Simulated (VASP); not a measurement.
# BeS (gw) (R3m) in VASP: notebook

The runs below take BeS (gw) through single point, with PBEsol.

All numbers are computed with VASP 6.6.1; they aren't measurements. Logs are shortened: lines on timing, memory, paths and dates and some standing lists are left out, and cuts for length are marked.

## Step 1: The cell of the first run

Symmetry: R3m, No. 160, trigonal system. Conventional cell: a = 3.410 Å, b = 3.410 Å, c = 8.547 Å, α = 90.00°, β = 90.00°, γ = 120.00°. Be (site symmetry 3m) has 4 S at 2.10 to 2.12 Å within 2.8 Å. Within 2.8 Å of S (site symmetry 3m) lie 4 Be at 2.10 to 2.12 Å.

## Step 2: Single point, PBEsol

Input file INCAR:

```
SYSTEM = BeS
  PREC = Accurate
  ENCUT = 600
  EDIFF = 1E-6
  ISMEAR = 0
  SIGMA = 0.01
  LREAL = .FALSE.
  LASPH = .TRUE.
  NELM = 120
  ALGO = Normal
  ISIF = 2
  LWAVE = .FALSE.
  LCHARG = .TRUE.
  GGA = PS
  LELF = .TRUE.
  LVHAR = .TRUE.
  NBANDS = 11
  GGA_COMPAT = .FALSE.
```

Input file KPOINTS:

```
regular mesh
0
G
  6 6 6
  0 0 0
```

Input file POSCAR:

```
BeS
1.0
    0.0373948194      2.4485454962      2.4485454962
    2.4485454962      0.0373948194      2.4485454962
    2.4485454962      2.4485454962      0.0373948194
Be S
1 1
Direct
    0.0007945805      0.0007945805      0.0007945805
    0.2492054195      0.2492054195      0.2492054195
```

Potentials or basis: VASP PAW PBE potentials, release 64 (Be, S).

Launch:

```
$ cat potpaw_PBE.64/Be/POTCAR potpaw_PBE.64/S/POTCAR > POTCAR
$ mpirun -np 1 vasp_std > vasp.out
```

OUTCAR:

```text
SYSTEM = BeS
   PREC = Accurate
   ENCUT = 600
   EDIFF = 1E-6
   ISMEAR = 0
   LREAL = .FALSE.
   LASPH = .TRUE.
   NELM = 120
   ISIF = 2
   GGA = PS

 ion  position               nearest neighbor table
   1  0.001  0.001  0.001-   2 2.10   2 2.10   2 2.10   2 2.12
   2  0.249  0.249  0.249-   1 2.10   1 2.10   1 2.10   1 2.12

  LATTYP: Found a trigonal (rhomboedric) cell.
 ALAT       =     3.4629681585
 COS(alpha) =     0.5152121738

  Lattice vectors:

 A1 = (   0.0373948194,   2.4485454962,   2.4485454962)
 A2 = (   2.4485454962,   0.0373948194,   2.4485454962)
 A3 = (   2.4485454962,   2.4485454962,   0.0373948194)

Analysis of symmetry for initial positions (statically):
=====================================================================
 Subroutine PRICEL returns:
 Original cell was already a primitive cell.

 Routine SETGRP: Setting up the symmetry group for a
 trigonal (rhombohedral) supercell.

 Subroutine GETGRP returns: Found  6 space group operations
 (whereof  6 operations were pure point group operations)
 out of a pool of 12 trial point group operations.

The static configuration has the point symmetry C_3v.

Analysis of symmetry for dynamics (positions and initial velocities):
=====================================================================
 Subroutine PRICEL returns:
 Original cell was already a primitive cell.

 Routine SETGRP: Setting up the symmetry group for a
 trigonal (rhombohedral) supercell.

 Subroutine GETGRP returns: Found  6 space group operations
 (whereof  6 operations were pure point group operations)
 out of a pool of 12 trial point group operations.

The dynamic configuration has the point symmetry C_3v.

 Subroutine INISYM returns: Found  6 space group operations
 (whereof  6 operations are pure point group operations),
 and found     1 'primitive' translations

----------------------------------------------------------------------------------------

                                     Primitive cell

  volume of cell :      28.6874

  direct lattice vectors                    reciprocal lattice vectors
     0.037394819  2.448545496  2.448545496    -0.208941372  0.205798366  0.205798366
     2.448545496  0.037394819  2.448545496     0.205798366 -0.208941372  0.205798366
     2.448545496  2.448545496  0.037394819     0.205798366  0.205798366 -0.208941372

  length of vectors
     3.462968158  3.462968158  3.462968158     0.358277032  0.358277032  0.358277032

  position of ions in fractional coordinates (direct lattice)
     0.000794580  0.000794580  0.000794580
     0.249205420  0.249205420  0.249205420

  ion indices of the primitive-cell ions
   primitive index   ion index
                 1           1
                 2           2

[... 84 lines left out ...]
   EMIN   =  10.00;   EMAX   =-10.00  energy-range for DOS
   EFERMI =   0.00;   METHOD = LEGACY
   ISMEAR =     0;   SIGMA  =   0.01  broadening in eV -4-tet -1-fermi 0-gaus
   EFERMI_NEDOS =   21; number of points for ismear=-14 and -15
   IALGO  =     38    algorithm
   IMIX   =      4    mixing-type and parameters
     AMIX     =   0.40;   BMIX     =  1.00
     AMIX_MAG =   1.60;   BMIX_MAG =  1.00
  volume/ion in A,a.u.               =      14.34        96.80
  Fermi-wavevector in a.u.,A,eV,Ry     =   1.069567  2.021188 15.564703  1.143973
  Thomas-Fermi vector in A             =   2.205250
   LORBIT       =      0    0 simple, 1 ext, 2 COOP (PROOUT), +10 PAW based schemes
   GGA     = PS    functional components
   LHFCALC =     F    Hartree Fock is set to
   AEXX    =    0.0000 exact exchange contribution
   IVDW    =     0    specifies the selected vdW correction
   LEPSILON=     F    determine dielectric tensor
   LRPA    =     F    only Hartree local field effects (RPA)
 non-spin polarized calculation
 Gauss-broadening in eV      SIGMA  =   0.01
  energy-cutoff  :      600.00
  volume of cell :       28.69
 maximum number of plane-waves:       968
   NGX = 13   NGY = 13   NGZ = 13

 number of electron       7.9999999 magnetization

 Free energy of the ion-electron system (eV)
  ---------------------------------------------------
  ext. energy  EPLUGINS =         0.00000000
  ---------------------------------------------------
  free energy    TOTEN  =       -10.55524799 eV

  energy without entropy =      -10.55524799  energy(sigma->0) =      -10.55524799

 E-fermi :   4.2848     XC(G=0):  -9.8768

 val. band max:        4.1471485299   @ k =   0.0000   0.0000   0.0000
 cond. band min:       7.0189513712   @ k =   0.5000   0.5000   0.0000
 fundamental gap:      2.8718028413
 Fermi energy:         4.2848153169

 k-point     1 :       0.0000    0.0000    0.0000
  band No.  band energies     occupation
      1      -9.5923      2.00000
      2       3.9681      2.00000
      3       4.1471      2.00000
      4       4.1471      2.00000
      5       9.3498      0.00000
      6       9.8011      0.00000
      7       9.8011      0.00000
      8       9.8948      0.00000
      9      16.8722      0.00000
     10      16.8722      0.00000
     11      18.7219      0.00000
[... 309 lines left out ...]
 k-point    24 :      -0.3333    0.5000    0.1667
  band No.  band energies     occupation
      1      -7.3860      2.00000
      2      -0.5315      2.00000
      3       0.6377      2.00000
      4       0.8762      2.00000
      5       9.0699      0.00000
      6      10.6792      0.00000
      7      13.9248      0.00000
      8      14.5733      0.00000
      9      18.3669      0.00000
     10      18.5133      0.00000
     11      21.0581      0.00000

 [... further k-points ...]

------------------------ aborting loop because EDIFF is reached ----------------------------------------

  FORCE on cell =-STRESS in cart. coord.  units (eV):
  Direction    XX          YY          ZZ          XY          YZ          ZX
  --------------------------------------------------------------------------------------
  -------------------------------------------------------------------------------------
  Total       -0.1807462     -0.1807462     -0.1807462     -0.2257506     -0.2257506     -0.2257506
  in kB      -10.0945991    -10.0945991    -10.0945991    -12.6080758    -12.6080758    -12.6080758
  external PRESSURE =     -10.0945991 kB  Pullay stress =       0.0000000 kB

 VOLUME and BASIS-vectors are now :
 -----------------------------------------------------------------------------
  energy-cutoff  :      600.00
  volume of cell :       28.69
      direct lattice vectors                 reciprocal lattice vectors
     0.037394819  2.448545496  2.448545496    -0.208941372  0.205798366  0.205798366
     2.448545496  0.037394819  2.448545496     0.205798366 -0.208941372  0.205798366
     2.448545496  2.448545496  0.037394819     0.205798366  0.205798366 -0.208941372

 POSITION                                       TOTAL-FORCE (eV/Angst)
 -----------------------------------------------------------------------------------
      0.00392      0.00392      0.00392         0.000887      0.000887      0.000887
      1.22970      1.22970      1.22970        -0.000887     -0.000887     -0.000887
 -----------------------------------------------------------------------------------
    total drift:                               -0.000035     -0.000035     -0.000035

  FREE ENERGIE OF THE ION-ELECTRON SYSTEM (eV)
  ---------------------------------------------------
  free  energy   TOTEN  =       -10.5552479944 eV

  energy  without entropy=      -10.5552479944  energy(sigma->0) =      -10.55524799
```

OSZICAR:

```text
N       E                     dE             d eps       ncg     rms          rms(c)
DAV:   1     0.225918556679E+02    0.22592E+02   -0.41315E+03   704   0.702E+02
DAV:   2    -0.932630024505E+01   -0.31918E+02   -0.30678E+02   914   0.123E+02
DAV:   3    -0.107307368220E+02   -0.14044E+01   -0.14011E+01   926   0.255E+01
DAV:   4    -0.107397991726E+02   -0.90624E-02   -0.90601E-02   881   0.233E+00
DAV:   5    -0.107398728895E+02   -0.73717E-04   -0.73716E-04   927   0.210E-01    0.529E+00
DAV:   6    -0.106021345165E+02    0.13774E+00   -0.11258E-01   834   0.154E+00    0.349E+00
DAV:   7    -0.105549420738E+02    0.47192E-01   -0.10880E-01   840   0.164E+00    0.809E-01
DAV:   8    -0.105551901546E+02   -0.24808E-03   -0.57355E-03   918   0.409E-01    0.143E-01
DAV:   9    -0.105552351203E+02   -0.44966E-04   -0.34091E-04   858   0.121E-01    0.396E-02
DAV:  10    -0.105552429579E+02   -0.78376E-05   -0.28664E-05   945   0.279E-02    0.107E-02
DAV:  11    -0.105552478614E+02   -0.49035E-05   -0.65792E-06   850   0.157E-02    0.558E-03
DAV:  12    -0.105552479944E+02   -0.13293E-06   -0.11539E-07   478   0.260E-03
   1 F= -.10555248E+02 E0= -.10555248E+02  d E =-.256971E-86
```

stdout:

```text
POSCAR found type information on POSCAR BeS
 POSCAR found :  2 types and       2 ions
 scaLAPACK will be used
 -----------------------------------------------------------------------------
|                                                                             |
|                                                                             |
|     You enforced a specific xc type in the INCAR file but a different       |
|     I HOPE YOU KNOW WHAT YOU ARE DOING!                                     |
|                                                                             |
 -----------------------------------------------------------------------------

 LDA part: xc-table for (Slater+PW92), standard interpolation
 POSCAR, INCAR and KPOINTS ok, starting setup
 FFT: planning ... GRIDC
 FFT: planning ... GRID_SOFT
 FFT: planning ... GRID
 WAVECAR not read
 entering main loop
```

It took 8.7 s on 1 thread of Intel Xeon Platinum 8559C (Emerald Rapids), shared host; peak memory 0.15 GiB.

What came out:

- Free energy: -10.5552 eV
- Pressure: -1.0 GPa
- Band gap on the k mesh: 2.87 eV, indirect (least direct gap 5.20 eV)

Stress tensor (GPa, compression positive):
```
-1.01 -1.26 -1.26
-1.26 -1.01 -1.26
-1.26 -1.26 -1.01
```

Caveat: the PAW data sets were made with another functional, which shifts forces and pressure a little.

[end of part 1 of 2]
